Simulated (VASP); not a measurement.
Set up this calculation in VASP 6.6.1, as the native input.

* Task: relaxation of shape and atoms at fixed volume
* Functional: PBE
* Potentials or basis: VASP PAW PBE potentials, release 64 (Nd_3, Mo_sv), 4f in core
* Cutoff: 500 eV
* k mesh: 12 × 12 × 12
* Occupations: gaussian, width 0.1 eV
* Spin: no spin polarisation
* Dipole correction: no
* Further INCAR settings: ALGO = Normal; EDIFF = 1e-07; IBRION = 2; EDIFFG = -0.01; NSW = 50; ISIF = 4

The structure of NdMo lies in POSCAR:

```
NdMo
1.0
    2.1962302037      1.2679940993      7.0103325971
   -2.1962302037      1.2679940993      7.0103325971
    0.0000000000     -2.5359881986      7.0103325971
Nd Mo
2 2
Direct
    0.0962230140      0.0962230140      0.0962230140
    0.9037769860      0.9037769860      0.9037769860
    0.6798960940      0.6798960940      0.6798960940
    0.3201039060      0.3201039060      0.3201039060
```

The input as run:

INCAR

```
  PREC = Accurate
  ENCUT = 500
  EDIFF = 1E-7
  ISMEAR = 0
  SIGMA = 0.1
  LREAL = F
  LASPH = T
  NELM = 200
  ALGO = Normal
  ISIF = 4
  LWAVE = F
  LCHARG = F
  GGA = PE
  IBRION = 2
  NSW = 50
  EDIFFG = -0.01
  GGA_COMPAT = F
  NELMIN = 4
  LMAXMIX = 6
```

KPOINTS

```
regular mesh
0
Gamma
  12 12 12
```

Potentials or basis: VASP PAW PBE potentials, release 64 (Nd_3, Mo_sv), 4f in core.

Run with:

```sh
$ cat potpaw_PBE.64/Nd_3/POTCAR potpaw_PBE.64/Mo_sv/POTCAR > POTCAR
$ mpirun -np 1 vasp_std > vasp.out
```

Results of the run:

```yaml
Energy_gained_by_relaxing: 5.2 meV/atom
Ionic_steps: 6
Pressure_after_relaxing: -2.8 GPa
Largest_force_after_relaxing: 0.007 eV/Å
Band_gap_on_the_k_mesh: zero (bands 25 and 26 overlap by 0.70 eV)
```

Caveat: spin-orbit coupling is left out, which moves the levels of the heavy elements; the 4f electrons are frozen in the core, so they carry no moment and show no levels.

Run time: 59 min on 1 thread of Intel(R) Xeon(R) 6975P-C (Granite Rapids) (shared host), peak memory 0.84 GiB.
